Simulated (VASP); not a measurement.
# H12CO8 in VASP: notebook

The runs below take H12CO8 through single point, with PBE+D3(BJ).

Everything below comes from runs of VASP 6.6.1. Logs are shortened: lines on timing, memory, paths and dates and some standing lists are left out, and cuts for length are marked.

### 1 The cell of the first run

The cell holds a disordered packing, 21 atoms: a = 6.266 Å, b = 6.266 Å, c = 6.266 Å, α = 90.00°, β = 90.00°, γ = 90.00°.

### 2 Single point, PBE+D3(BJ)

The input, INCAR:

```
PREC = Accurate ; ENCUT = 520
EDIFF = 1E-6 ; ISMEAR = -1
SIGMA = 0.05 ; LREAL = False
LASPH = True ; NELM = 120
ALGO = Normal ; ISIF = 2
LWAVE = False ; LCHARG = False
GGA = PE ; IVDW = 12
NBANDS = 48 ; GGA_COMPAT = False
```

The input, KPOINTS:

```
regular mesh
0
Gamma
  1 1 1
```

The input, POSCAR:

```
H12CO8
1.0
    6.2658270000      0.0000000000      0.0000000000
    0.0000000000      6.2658270000      0.0000000000
    0.0000000000      0.0000000000      6.2658270000
O H C
8 12 1
Direct
    0.4738720044      0.4423837428      0.3344969467
    0.2378456986      1.1165325822      0.8156944008
    0.9506326938      0.9229747326      0.0982791258
    0.2050168318      0.6029052510      0.9692575298
    0.0701264175      0.2701798182      0.4473312142
    0.5264109590      0.8312390368      1.0946519909
    0.7682784731      0.4815326054      0.8321806523
    0.8553060913      0.7953459296      0.6460120907
    0.5288687351      0.5847911217      0.2958428313
    0.5952765692      0.3541431961      0.3626656146
    0.1801517980      1.1837224360      0.6885284257
    0.3333318970      1.0109120472      0.7625170628
    1.0206793134      0.9918243833     -0.0216092784
    0.7997507751      0.8878476855      0.0653545015
    0.2287327754      0.4482887893      1.0058368991
    0.1100892189      0.6777876248      1.0697550379
    0.1974519884      0.3268363458      0.3703421751
    0.0149860505      0.1553506026      0.3632242001
    0.4333984963      0.9634482408      1.1125267263
    0.4262805213      0.7172556791      1.0427195006
    0.7992241088      0.6458046161      0.7427431367
```

Potentials or basis: VASP PAW PBE potentials, release 64 (O, H, C).

Run with:

```console
$ cat potpaw_PBE.64/O/POTCAR potpaw_PBE.64/H/POTCAR potpaw_PBE.64/C/POTCAR > POTCAR
$ mpirun -np 1 vasp_gam > vasp.out
```

OUTCAR:

```text
PREC = Accurate
   ENCUT = 520
   EDIFF = 1E-6
   ISMEAR = -1
   LREAL = False
   LASPH = True
   NELM = 120
   ISIF = 2
   GGA = PE
   IVDW = 12
 IVDW          = 12

 ion  position               nearest neighbor table
   1  0.474  0.442  0.334-  10 0.96   9 0.99
   2  0.238  0.117  0.816-  12 0.95  11 0.97
   3  0.951  0.923  0.098-  13 0.97  14 0.99
   4  0.205  0.603  0.969-  16 0.99  15 1.01
   5  0.070  0.270  0.447-  18 0.96  17 1.00
   6  0.526  0.831  0.095-  20 1.00  19 1.02
   7  0.768  0.482  0.832-  21 1.19
   8  0.855  0.795  0.646-  21 1.17
   9  0.529  0.585  0.296-   1 0.99
  10  0.595  0.354  0.363-   1 0.96
  11  0.180  0.184  0.689-   2 0.97
  12  0.333  0.011  0.763-   2 0.95
  13  0.021  0.992  0.978-   3 0.97
  14  0.800  0.888  0.065-   3 0.99
  15  0.229  0.448  0.006-   4 1.01
  16  0.110  0.678  0.070-   4 0.99
  17  0.197  0.327  0.370-   5 1.00
  18  0.015  0.155  0.363-   5 0.96
  19  0.433  0.963  0.113-   6 1.02
  20  0.426  0.717  0.043-   6 1.00
  21  0.799  0.646  0.743-   8 1.17   7 1.19

  LATTYP: Found a simple cubic cell.
 ALAT       =     6.2658270000

  Lattice vectors:

 A1 = (   6.2658270000,   0.0000000000,   0.0000000000)
 A2 = (   0.0000000000,   6.2658270000,   0.0000000000)
 A3 = (   0.0000000000,   0.0000000000,   6.2658270000)

Analysis of symmetry for initial positions (statically):
=====================================================================
 Subroutine PRICEL returns:
 Original cell was already a primitive cell.

 Routine SETGRP: Setting up the symmetry group for a
 simple cubic supercell.

 Subroutine GETGRP returns: Found  1 space group operations
 (whereof  1 operations were pure point group operations)
 out of a pool of 48 trial point group operations.

The static configuration has the point symmetry C_1 .

Analysis of symmetry for dynamics (positions and initial velocities):
=====================================================================
 Subroutine PRICEL returns:
 Original cell was already a primitive cell.

 Routine SETGRP: Setting up the symmetry group for a
 simple cubic supercell.

 Subroutine GETGRP returns: Found  1 space group operations
 (whereof  1 operations were pure point group operations)
 out of a pool of 48 trial point group operations.

The dynamic configuration has the point symmetry C_1 .

 Subroutine INISYM returns: Found  1 space group operations
 (whereof  1 operations are pure point group operations),
 and found     1 'primitive' translations

----------------------------------------------------------------------------------------

                                     Primitive cell

  volume of cell :     246.0001

  direct lattice vectors                    reciprocal lattice vectors
     6.265827000  0.000000000  0.000000000     0.159595852  0.000000000  0.000000000
     0.000000000  6.265827000  0.000000000     0.000000000  0.159595852  0.000000000
     0.000000000  0.000000000  6.265827000     0.000000000  0.000000000  0.159595852

  length of vectors
     6.265827000  6.265827000  6.265827000     0.159595852  0.159595852  0.159595852

  position of ions in fractional coordinates (direct lattice)
     0.473872004  0.442383743  0.334496947
     0.237845699  0.116532582  0.815694401
     0.950632694  0.922974733  0.098279126
     0.205016832  0.602905251  0.969257530
     0.070126417  0.270179818  0.447331214
     0.526410959  0.831239037  0.094651991
[... 13 lines left out ...]
     0.426280521  0.717255679  0.042719501
     0.799224109  0.645804616  0.742743137

  ion indices of the primitive-cell ions
   primitive index   ion index
                 1           1
                 2           2
                 3           3
                 4           4
                 5           5
                 6           6
[... 13 lines left out ...]
                20          20
                21          21

----------------------------------------------------------------------------------------

 KPOINTS: regular mesh

Automatic generation of k-mesh.
 Grid dimensions read from file:
 generate k-points for:    1    1    1

 Generating k-lattice:

  Cartesian coordinates                     Fractional coordinates (reciprocal lattice)
     0.159595852  0.000000000  0.000000000     1.000000000  0.000000000  0.000000000
     0.000000000  0.159595852  0.000000000     0.000000000  1.000000000  0.000000000
     0.000000000  0.000000000  0.159595852     0.000000000  0.000000000  1.000000000

  Length of vectors
     0.159595852  0.159595852  0.159595852

  Shift w.r.t. Gamma in fractional coordinates (k-lattice)
     0.000000000  0.000000000  0.000000000

 Subroutine IBZKPT returns following result:
 ===========================================

 Found      1 irreducible k-points:

 Following reciprocal coordinates:
            Coordinates               Weight
  0.000000  0.000000  0.000000      1.000000
   k-points           NKPTS =      1   k-points in BZ     NKDIM =      1   number of bands    NBANDS=     48
   number of dos      NEDOS =    301   number of ions     NIONS =     21
   total plane-waves  NPLWV = 110592
   dimension x,y,z NGX =    48 NGY =   48 NGZ =   48
   dimension x,y,z NGXF=    96 NGYF=   96 NGZF=   96
   ions per type =               8  12   1
   NGX,Y,Z   is equivalent  to a cutoff of  12.74, 12.74, 12.74 a.u.
   NGXF,Y,Z  is equivalent  to a cutoff of  25.47, 25.47, 25.47 a.u.
 SYSTEM =  unknown system
   PREC   = accura    normal or accurate (medium, high low for compatibility)
   ISTART =      0    job   : 0-new  1-cont  2-samecut
   ICHARG =      2    charge: 1-file 2-atom 10-const
   ISPIN  =      1    spin polarized calculation?
   LNONCOLLINEAR =      F non collinear calculations
   LSORBIT =      F    spin-orbit coupling
   LASPH  =      T    aspherical Exc in radial PAW
   ENCUT  =  520.0 eV  38.22 Ry    6.18 a.u.  11.65 11.65 11.65*2*pi/ulx,y,z
   NELM   =    120;   NELMIN=  2; NELMDL= -5     # of ELM steps
   EDIFF  = 0.1E-05   stopping-criterion for ELM
   LREAL  =      F    real-space projection
   EDIFFG = 0.1E-04   stopping-criterion for IOM
   NSW    =      0    number of steps for IOM
   IBRION =     -1    ionic relax: 0-MD 1-quasi-New 2-CG
   NFREE  =      0    steps in history (QN), initial steepest desc. (CG)
   ISIF   =      2    stress and relaxation
   ISYM   =      2    0-nonsym 1-usesym 2-fastsym
   POTIM  = 0.5000    time-step for ionic-motion
   TEBEG  =    0.0;   TEEND  =   0.0 temperature during run
   PSTRESS=    0.0 pullay stress
   NELECT =      64.0000    total number of electrons
   NUPDOWN=      -1.0000    fix difference up-down
   EMIN   =  10.00;   EMAX   =-10.00  energy-range for DOS
   EFERMI =   0.00;   METHOD = LEGACY
   ISMEAR =    -1;   SIGMA  =   0.05  broadening in eV -4-tet -1-fermi 0-gaus
   EFERMI_NEDOS =   21; number of points for ismear=-14 and -15
   IALGO  =     38    algorithm
   IMIX   =      4    mixing-type and parameters
     AMIX     =   0.40;   BMIX     =  1.00
     AMIX_MAG =   1.60;   BMIX_MAG =  1.00
  volume/ion in A,a.u.               =      11.71        79.05
  Fermi-wavevector in a.u.,A,eV,Ry     =   1.045097  1.974946 14.860648  1.092227
  Thomas-Fermi vector in A             =   2.179878
   LORBIT       =      0    0 simple, 1 ext, 2 COOP (PROOUT), +10 PAW based schemes
   GGA     = PE    functional components
   LHFCALC =     F    Hartree Fock is set to
   AEXX    =    0.0000 exact exchange contribution
   IVDW    =    12    specifies the selected vdW correction
   LEPSILON=     F    determine dielectric tensor
   LRPA    =     F    only Hartree local field effects (RPA)
 non-spin polarized calculation
  energy-cutoff  :      520.00
  volume of cell :      246.00
 maximum number of plane-waves:      3310
 NGX is ok and might be reduce to    48

 number of electron      64.0000003 magnetization

 Free energy of the ion-electron system (eV)
  ---------------------------------------------------
  ext. energy  EPLUGINS =         0.00000000
  ---------------------------------------------------
  free energy    TOTEN  =      -110.17920631 eV

  energy without entropy =     -110.17920631  energy(sigma->0) =     -110.17920631

 E-fermi :  -2.5576     XC(G=0):  -6.6387

 val. band max:       -3.8602505372   @ k =   0.0000   0.0000   0.0000
 cond. band min:       0.8329545232   @ k =   0.0000   0.0000   0.0000
 fundamental gap:      4.6932050604
 Fermi energy:        -2.5575660466

 k-point     1 :       0.0000    0.0000    0.0000
  band No.  band energies     occupation
      1     -25.5195      2.00000
      2     -24.3973      2.00000
      3     -22.5801      2.00000
      4     -22.3226      2.00000
      5     -22.2095      2.00000
      6     -21.8740      2.00000
[... 36 lines left out ...]
     43       6.6790      0.00000
     44       7.3146      0.00000
 [bands above 44 left out]

------------------------ aborting loop because EDIFF is reached ----------------------------------------

 Edisp (eV)   -0.73989

 E8    (eV) :    -0.1596

  FORCE on cell =-STRESS in cart. coord.  units (eV):
  Direction    XX          YY          ZZ          XY          YZ          ZX
  --------------------------------------------------------------------------------------
  -------------------------------------------------------------------------------------
  Total       0.53984    -2.95898     1.90038     0.53497     0.10297     0.98852
  in kB       3.51590   -19.27156    12.37701     3.48418     0.67066     6.43815
  external pressure =       -1.13 kB  Pullay stress =        0.00 kB

 VOLUME and BASIS-vectors are now :
 -----------------------------------------------------------------------------
  energy-cutoff  :      520.00
  volume of cell :      246.00
      direct lattice vectors                 reciprocal lattice vectors
     6.265827000  0.000000000  0.000000000     0.159595852  0.000000000  0.000000000
     0.000000000  6.265827000  0.000000000     0.000000000  0.159595852  0.000000000
     0.000000000  0.000000000  6.265827000     0.000000000  0.000000000  0.159595852

 POSITION                                       TOTAL-FORCE (eV/Angst)
 -----------------------------------------------------------------------------------
      2.96920      2.77190      2.09590        -0.536401      0.540145     -0.134750
      1.49030      0.73017      5.11100        -0.147182      0.266528      1.323248
      5.95650      5.78320      0.61580        -0.271877     -0.291236      0.956602
      1.28460      3.77770      6.07320         0.859132     -1.512310     -0.041782
      0.43940      1.69290      2.80290         0.846385      1.020796      0.249130
      3.29840      5.20840      0.59307        -0.554932      1.484704      0.446570
[... 13 lines left out ...]
      2.67100      4.49420      0.26767        -0.488715      0.259847     -0.331782
      5.00780      4.04650      4.65390         0.761257     -2.055018      0.407271
 -----------------------------------------------------------------------------------
    total drift:                               -0.000343     -0.000939      0.000856

  FREE ENERGIE OF THE ION-ELECTRON SYSTEM (eV)
  ---------------------------------------------------
  free  energy   TOTEN  =      -110.9190959140 eV

  energy  without entropy=     -110.9190959140  energy(sigma->0) =     -110.91909591
```

Run time: 25 s. Hardware: 1 thread of Intel Xeon (Emerald Rapids), shared host; peak memory 0.34 GiB.

Results:

| Property | Result |
| --- | --- |
| Free energy | -110.9191 eV |
| Pressure | -0.1 GPa |
| Largest force | 2.229 eV/Å |
| Dispersion energy per atom | -0.035 eV |

Forces on the atoms (eV/Å):
```
O   -0.536  0.540 -0.135
O   -0.147  0.267  1.323
O   -0.272 -0.291  0.957
O    0.859 -1.512 -0.042
O    0.846  1.021  0.249
O   -0.555  1.485  0.447
O   -0.491  1.069 -0.356
O   -0.464  0.705 -0.349
H   -0.105 -0.244  0.048
H    0.694 -0.342  0.155
H   -0.599  0.474 -0.922
H    0.646 -0.741 -0.251
H    0.128  0.356 -0.655
H    0.286  0.365  0.160
H   -0.475  1.438 -0.194
H   -0.381 -0.138  0.089
H   -0.448 -0.116  0.452
H   -0.359 -0.949 -0.776
H    1.101 -1.591 -0.276
H   -0.489  0.260 -0.332
C    0.761 -2.055  0.407
```

Stress tensor (GPa, compression positive):
```
 0.35  0.35  0.64
 0.35 -1.93  0.07
 0.64  0.07  1.24
```

Caveat: the k points lie up to 1.00 Å⁻¹ apart, too coarse for converged energies, forces and pressures; the atoms stand as in a frame of molecular dynamics.

[end of part 1 of 2]
